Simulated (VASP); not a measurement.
# NiO in VASP: single point with PBE+U

Aim: the single point of NiO with PBE+U.

All numbers are computed with VASP 6.6.1; they aren't measurements. Logs are shortened: lines on timing, memory, paths and dates and some standing lists are left out, and cuts for length are marked.

## 1. The cell of the first run

The typed cell holds 4 atoms: a = 3.006 Å, b = 3.006 Å, c = 5.202 Å, α = 106.80°, β = 106.80°, γ = 60.01°.

## 2. Single point, PBE+U, collinear spin, antiferromagnetic start

INCAR

```
  PREC = Accurate
  ENCUT = 600
  EDIFF = 1E-6
  ISMEAR = 0
  SIGMA = 0.1
  LREAL = False
  LASPH = True
  NELM = 200
  ALGO = Normal
  ISIF = 2
  LWAVE = False
  LCHARG = False
  ISPIN = 2
  MAGMOM = 1.8 -1.8 0 0
  LORBIT = 11
  LMAXMIX = 4
  LDAU = True
  LDAUTYPE = 2
  LDAUL = 2 -1
  LDAUU = 6.2 0
  LDAUJ = 0 0
  LDAUPRINT = 1
  GGA = PE
  NBANDS = 28
  GGA_COMPAT = False
```

KPOINTS

```
regular mesh
0
Gamma
  8 8 4
```

POSCAR

```
NiO
1.0
    1.5031695563      0.8678842702      2.4541799876
   -1.5031695563      0.8678842702      2.4541799876
    0.0000000000     -5.2017700142     -0.0019719676
Ni O
2 2
Direct
    1.0000000000      0.0000000000      0.0000000000
    1.5000000000      0.5000000000      0.5000000000
    0.7500000000      0.7500000000      0.2500000000
    1.2500000000      1.2500000000      0.7500000000
```

Potentials or basis: VASP PAW PBE potentials, release 64 (Ni, O).

Launch:

```console
$ cat potpaw_PBE.64/Ni/POTCAR potpaw_PBE.64/O/POTCAR > POTCAR
$ mpirun -np 1 vasp_std > vasp.out
```

OUTCAR:

```text
PREC = Accurate
   ENCUT = 600
   EDIFF = 1E-6
   ISMEAR = 0
   LREAL = False
   LASPH = True
   NELM = 200
   ISIF = 2
   ISPIN = 2
   LORBIT = 11
   GGA = PE

 ion  position               nearest neighbor table
   1  0.000  0.000  0.000-   3 2.12   3 2.12   4 2.12   4 2.12   3 2.12   4 2.12   2 3.00   2 3.00
                             2 3.00   2 3.00   2 3.00   2 3.00
   2  0.500  0.500  0.500-   4 2.12   4 2.12   3 2.12   3 2.12   3 2.12   4 2.12   1 3.00   1 3.00
                             1 3.00   1 3.00   1 3.00   1 3.00
   3  0.750  0.750  0.250-   2 2.12   2 2.12   1 2.12   1 2.12   1 2.12   2 2.12
   4  0.250  0.250  0.750-   1 2.12   1 2.12   2 2.12   2 2.12   1 2.12   2 2.12

  LATTYP: Found a base centered monoclinic cell.
 ALAT       =     5.2062356912
 B/A-ratio  =     0.5774496759
 C/A-ratio  =     0.9991423164
 COS(beta)  =    -0.3337592179

  Lattice vectors:

 A1 = (   1.5031695563,   0.8678842702,   2.4541799876)
 A2 = (  -1.5031695563,   0.8678842702,   2.4541799876)
 A3 = (   0.0000000000,  -5.2017700142,  -0.0019719676)

Analysis of symmetry for initial positions (statically):
=====================================================================
 Subroutine PRICEL returns following result:

  LATTYP: Found a base centered monoclinic cell.
 ALAT       =     5.2017703880
 B/A-ratio  =     0.5779453702
 C/A-ratio  =     0.5774136580
 COS(beta)  =    -0.5766700071
[... 12 lines left out ...]
 Subroutine GETGRP returns: Found  4 space group operations
 (whereof  4 operations were pure point group operations)
 out of a pool of  4 trial point group operations.

The static configuration has the point symmetry C_2h.

Analysis of symmetry for dynamics (positions and initial velocities):
=====================================================================
 Subroutine PRICEL returns following result:

  LATTYP: Found a base centered monoclinic cell.
 ALAT       =     5.2017703880
 B/A-ratio  =     0.5779453702
 C/A-ratio  =     0.5774136580
 COS(beta)  =    -0.5766700071
[... 12 lines left out ...]
 Subroutine GETGRP returns: Found  4 space group operations
 (whereof  4 operations were pure point group operations)
 out of a pool of  4 trial point group operations.

The dynamic configuration has the point symmetry C_2h.

Analysis of structural, dynamic, and magnetic symmetry:
=====================================================================
 Subroutine PRICEL returns following result:

  LATTYP: Found a base centered monoclinic cell.
 ALAT       =     5.2017703880
 B/A-ratio  =     0.5779453702
 C/A-ratio  =     0.5774136580
 COS(beta)  =    -0.5766700071
[... 12 lines left out ...]
 Subroutine GETGRP returns: Found  4 space group operations
 (whereof  4 operations were pure point group operations)
 out of a pool of  4 trial point group operations.

The overall configuration has the point symmetry C_2h.

 Subroutine INISYM returns: Found  4 space group operations
 (whereof  4 operations are pure point group operations),
 and found     2 'primitive' translations

[... 143 lines left out ...]

  0.9963 -0.0000  0.0000 -0.0199  0.0000
 -0.0000  1.0103 -0.0000 -0.0000 -0.0199
  0.0000 -0.0000  0.9822  0.0000  0.0000
 -0.0199 -0.0000  0.0000  1.0103  0.0000
  0.0000 -0.0199  0.0000  0.0000  0.9962

spin component  2

  0.7016 -0.0000  0.0000  0.3942  0.0000
 -0.0000  0.4231 -0.0001 -0.0000  0.3943
  0.0000 -0.0001  0.9804  0.0000  0.0001
  0.3942 -0.0000  0.0000  0.4230  0.0000
  0.0000  0.3943  0.0001  0.0000  0.7015

 occupancies and eigenvectors

  o =  0.1442  v =  0.0000  0.0000  0.0000  0.0000  0.0000  0.0000  0.8164  0.0001  0.0000 -0.5775      0.0000  0.0000  0.0000  0.0000  0.0000  0.0000  0.0000  0.0000  0.0000  0.0000
  o =  0.1442  v =  0.0000  0.0000  0.0000  0.0000  0.0000  0.5774  0.0000 -0.0000 -0.8164 -0.0000      0.0000  0.0000  0.0000  0.0000  0.0000  0.0000  0.0000  0.0000  0.0000  0.0000
  o =  0.9804  v =  0.0000  0.0000  0.0000  0.0000  0.0000 -0.8164  0.0000 -0.0000 -0.5774 -0.0000      0.0000  0.0000  0.0000  0.0000  0.0000  0.0000  0.0000  0.0000  0.0000  0.0000
  o =  0.9804  v =  0.0000  0.0000  0.0000  0.0000  0.0000  0.0000  0.2371 -0.9119  0.0000  0.3350      0.0000  0.0000  0.0000  0.0000  0.0000  0.0000  0.0000  0.0000  0.0000  0.0000
  o =  0.9804  v =  0.0000  0.0000  0.0000  0.0000  0.0000  0.0000 -0.5266 -0.4104 -0.0000 -0.7445      0.0000  0.0000  0.0000  0.0000  0.0000  0.0000  0.0000  0.0000  0.0000  0.0000
  o =  0.9822  v =  0.0000  0.5228  0.4248  0.0000  0.7391  0.0000  0.0000  0.0000  0.0000  0.0000      0.0000  0.0000  0.0000  0.0000  0.0000  0.0000  0.0000  0.0000  0.0000  0.0000
  o =  0.9822  v =  0.0000  0.2451 -0.9053 -0.0000  0.3470  0.0000  0.0000  0.0000  0.0000  0.0000      0.0000  0.0000  0.0000  0.0000  0.0000  0.0000  0.0000  0.0000  0.0000  0.0000
  o =  0.9822  v = -0.8163 -0.0000  0.0000 -0.5777  0.0000  0.0000  0.0000  0.0000  0.0000  0.0000      0.0000  0.0000  0.0000  0.0000  0.0000  0.0000  0.0000  0.0000  0.0000  0.0000
  o =  1.0243  v =  0.0000 -0.8165  0.0003  0.0000  0.5774  0.0000  0.0000  0.0000  0.0000  0.0000      0.0000  0.0000  0.0000  0.0000  0.0000  0.0000  0.0000  0.0000  0.0000  0.0000
  o =  1.0243  v =  0.5777 -0.0000  0.0000 -0.8163  0.0000  0.0000  0.0000  0.0000  0.0000  0.0000      0.0000  0.0000  0.0000  0.0000  0.0000  0.0000  0.0000  0.0000  0.0000  0.0000

atom =   2  type =  1  l = 2

 onsite density matrix

spin component  1

  0.7016 -0.0000  0.0000  0.3942  0.0000
 -0.0000  0.4231 -0.0001 -0.0000  0.3943
  0.0000 -0.0001  0.9804 -0.0000  0.0001
  0.3942 -0.0000 -0.0000  0.4230 -0.0000
  0.0000  0.3943  0.0001 -0.0000  0.7015

spin component  2

  0.9963 -0.0000  0.0000 -0.0199  0.0000
 -0.0000  1.0103 -0.0000 -0.0000 -0.0199
  0.0000 -0.0000  0.9822  0.0000  0.0000
 -0.0199 -0.0000  0.0000  1.0103  0.0000
  0.0000 -0.0199  0.0000  0.0000  0.9962

 occupancies and eigenvectors

  o =  0.1442  v =  0.0000  0.8164  0.0001  0.0000 -0.5775  0.0000  0.0000  0.0000  0.0000  0.0000      0.0000  0.0000  0.0000  0.0000  0.0000  0.0000  0.0000  0.0000  0.0000  0.0000
  o =  0.1442  v =  0.5774  0.0000 -0.0000 -0.8164 -0.0000  0.0000  0.0000  0.0000  0.0000  0.0000      0.0000  0.0000  0.0000  0.0000  0.0000  0.0000  0.0000  0.0000  0.0000  0.0000
  o =  0.9804  v = -0.8164  0.0000 -0.0000 -0.5774 -0.0000  0.0000  0.0000  0.0000  0.0000  0.0000      0.0000  0.0000  0.0000  0.0000  0.0000  0.0000  0.0000  0.0000  0.0000  0.0000
  o =  0.9804  v =  0.0000 -0.2371  0.9119  0.0000 -0.3350  0.0000  0.0000  0.0000  0.0000  0.0000      0.0000  0.0000  0.0000  0.0000  0.0000  0.0000  0.0000  0.0000  0.0000  0.0000
  o =  0.9804  v =  0.0000  0.5266  0.4104  0.0000  0.7445  0.0000  0.0000  0.0000  0.0000  0.0000      0.0000  0.0000  0.0000  0.0000  0.0000  0.0000  0.0000  0.0000  0.0000  0.0000
  o =  0.9822  v =  0.0000  0.0000  0.0000  0.0000  0.0000  0.0000  0.5228  0.4248  0.0000  0.7391      0.0000  0.0000  0.0000  0.0000  0.0000  0.0000  0.0000  0.0000  0.0000  0.0000
  o =  0.9822  v =  0.0000  0.0000  0.0000  0.0000  0.0000  0.0000  0.2451 -0.9053  0.0000  0.3470      0.0000  0.0000  0.0000  0.0000  0.0000  0.0000  0.0000  0.0000  0.0000  0.0000
  o =  0.9822  v =  0.0000  0.0000  0.0000  0.0000  0.0000  0.8163 -0.0000  0.0000  0.5777 -0.0000      0.0000  0.0000  0.0000  0.0000  0.0000  0.0000  0.0000  0.0000  0.0000  0.0000
  o =  1.0243  v =  0.0000  0.0000  0.0000  0.0000  0.0000  0.0000 -0.8165  0.0003 -0.0000  0.5774      0.0000  0.0000  0.0000  0.0000  0.0000  0.0000  0.0000  0.0000  0.0000  0.0000
  o =  1.0243  v =  0.0000  0.0000  0.0000  0.0000  0.0000 -0.5777 -0.0000  0.0000  0.8163  0.0000      0.0000  0.0000  0.0000  0.0000  0.0000  0.0000  0.0000  0.0000  0.0000  0.0000

 number of electron      32.0000002 magnetization      -0.0000000

 Free energy of the ion-electron system (eV)
  ---------------------------------------------------
  ext. energy  EPLUGINS =         0.00000000
  ---------------------------------------------------
  free energy    TOTEN  =       -20.43985042 eV

  energy without entropy =      -20.43985042  energy(sigma->0) =      -20.43985042

 E-fermi :   6.1103     XC(G=0): -12.3427

 val. band max:        5.6448027809   @ k =   0.0000   0.0000   0.5000
 cond. band min:       8.6877217221   @ k =   0.0000   0.0000   0.0000
 fundamental gap:      3.0429189412
 Fermi energy:         6.1102866756

 spin component 1

 k-point     1 :       0.0000    0.0000    0.0000
  band No.  band energies     occupation
      1     -12.2137      1.00000
      2     -10.9101      1.00000
      3      -0.9593      1.00000
      4      -0.4459      1.00000
      5      -0.4453      1.00000
      6       1.3903      1.00000
[... 1481 lines left out ...]
     27      23.0059      0.00000
     28      27.1755      0.00000

 [... further k-points ...]

------------------------ aborting loop because EDIFF is reached ----------------------------------------

  FORCE on cell =-STRESS in cart. coord.  units (eV):
  Direction    XX          YY          ZZ          XY          YZ          ZX
  --------------------------------------------------------------------------------------
  -------------------------------------------------------------------------------------
  Total       -1.9460309     -1.9335098     -1.9376227      0.0000000     -0.0048678      0.0000000
  in kB      -81.2499346    -80.7271569    -80.8988787      0.0000000     -0.2032397      0.0000000
  external PRESSURE =     -80.9586568 kB  Pullay stress =       0.0000000 kB

 VOLUME and BASIS-vectors are now :
 -----------------------------------------------------------------------------
  energy-cutoff  :      600.00
  volume of cell :       38.37
      direct lattice vectors                 reciprocal lattice vectors
     1.503169556  0.867884270  2.454179988     0.332630473 -0.000077245  0.203761355
    -1.503169556  0.867884270  2.454179988    -0.332630473 -0.000077245  0.203761355
     0.000000000 -5.201770014 -0.001971968     0.000000000 -0.192268031  0.067992731

 POSITION                                       TOTAL-FORCE (eV/Angst)
 -----------------------------------------------------------------------------------
      0.00000      0.00000      0.00000         0.000000      0.000000      0.000000
      0.00000     -1.73300      2.45319        -0.000000      0.000000     -0.000000
      0.00000      0.00138      3.68078        -0.000000     -0.000000     -0.000000
      0.00000     -3.46739      1.22561         0.000000     -0.000000      0.000000
 -----------------------------------------------------------------------------------
    total drift:                               -0.000000      0.000000      0.000000

  FREE ENERGIE OF THE ION-ELECTRON SYSTEM (eV)
  ---------------------------------------------------
  free  energy   TOTEN  =       -20.4398504215 eV

  energy  without entropy=      -20.4398504215  energy(sigma->0) =      -20.43985042

 total charge

# of ion       s       p       d       tot
------------------------------------------
    1        0.327   0.384   8.199   8.910
    2        0.327   0.384   8.199   8.910
    3        1.547   3.448   0.000   4.995
    4        1.547   3.448   0.000   4.995
--------------------------------------------------
tot          3.747   7.664  16.399  27.810

 magnetization (x)

# of ion       s       p       d       tot
------------------------------------------
    1       -0.001  -0.004   1.764   1.759
    2        0.001   0.004  -1.764  -1.759
    3        0.000   0.000   0.000   0.000
    4        0.000   0.000   0.000   0.000
--------------------------------------------------
tot          0.000   0.000  -0.000  -0.000
```

Run time: 2.4 min. Hardware: 1 thread of Oxide Virtual Turin-like, shared host; peak memory 0.25 GiB.

What came out:

```yaml
Free_energy: -20.4399 eV
Pressure: -8.1 GPa
Band_gap_on_the_k_mesh: 3.04 eV
Net_moment: 0.00 μB per cell
Site_moments: Ni +1.76, -1.76; O +0.00 μB
Valence_electrons_inside_the_program's_atomic_spheres: Ni 8.91; O 5.00
```

Eigenvalues of the final occupation matrices:
```csv
site,spin,trace,eigenvalues
site 1 d,1,5.00,0.98 0.98 0.98 1.02 1.02
site 1 d,2,3.23,0.14 0.14 0.98 0.98 0.98
site 2 d,1,3.23,0.14 0.14 0.98 0.98 0.98
site 2 d,2,5.00,0.98 0.98 0.98 1.02 1.02
```

Caveat: the cell stands under tension. A k mesh can miss the band edges.
